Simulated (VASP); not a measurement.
S: relaxation of cell and atoms with PBEsol

Crystal: S.

```
S
1.0
    -2.28327    2.28327    1.71233
     2.28327   -2.28327    1.71233
     2.28327    2.28327   -1.71233
S
2
Direct
  0.00000 0.00000 0.00000
  0.75000 0.25000 0.50000
```

* Program: VASP 6.6.1
* Task: relaxation of cell and atoms
* Functional: PBEsol
* Potentials or basis: VASP PAW PBE potentials, release 64 (S)
* Cutoff: 600 eV
* k mesh: 20 × 20 × 20
* Occupations: gaussian, width 0.1 eV
* Spin: no spin polarisation
* Dipole correction: no
* Further INCAR settings: ALGO = Normal; EDIFF = 1e-07; IBRION = 2; EDIFFG = -0.01; NSW = 100; ISIF = 3

```yaml
Relaxed_volume: 17.88 Å³/atom
Relaxed_cell: a = 3.657 Å, b = 3.657 Å, c = 3.657 Å, α = 102.67°, β = 102.67°, γ = 124.15°
Space_group_after_relaxing_to_0.1_Å: I4_1/amd (No. 141)
Energy_gained_by_relaxing: 0.0 meV/atom
Ionic_steps: 2
Pressure_after_relaxing: -0.1 GPa
Band_gap_on_the_k_mesh: zero (bands 6 and 7 overlap by 0.33 eV)
```

Final structure:
```yaml
crystal:
  lattice:
    - [-2.28468, 2.28468, 1.71246]
    - [2.28468, -2.28468, 1.71246]
    - [2.28468, 2.28468, -1.71246]
  atoms:
    - { symbol: S, position: [0.00000, 0.00000, 0.00000] }
    - { symbol: S, position: [0.75000, 0.25000, 0.50000] }
```

Levels at points of the mesh, in eV from the Fermi level:
```csv
k point,band 4,band 5,band 6,band 7,band 8,band 9
"(0.00, 0.00, 0.00)",-5.03,-1.27,-0.88,1.59,1.59,3.77
"(0.50, 0.00, 0.00)",-5.54,-4.07,-0.55,0.05,1.29,7.85
"(0.50, 0.50, 0.00)",-3.85,-1.37,-1.37,0.63,0.63,5.69
"(0.50, 0.50, 0.50)",-7.87,-2.08,-2.08,4.23,4.23,8.87
```

Wall time 2.2 min on 1 thread of Intel(R) Xeon(R) 6975P-C (Granite Rapids), with other jobs on the host, peak memory 0.34 GiB.

Caveat: the PAW data sets were made with another functional, which shifts forces and pressure a little.
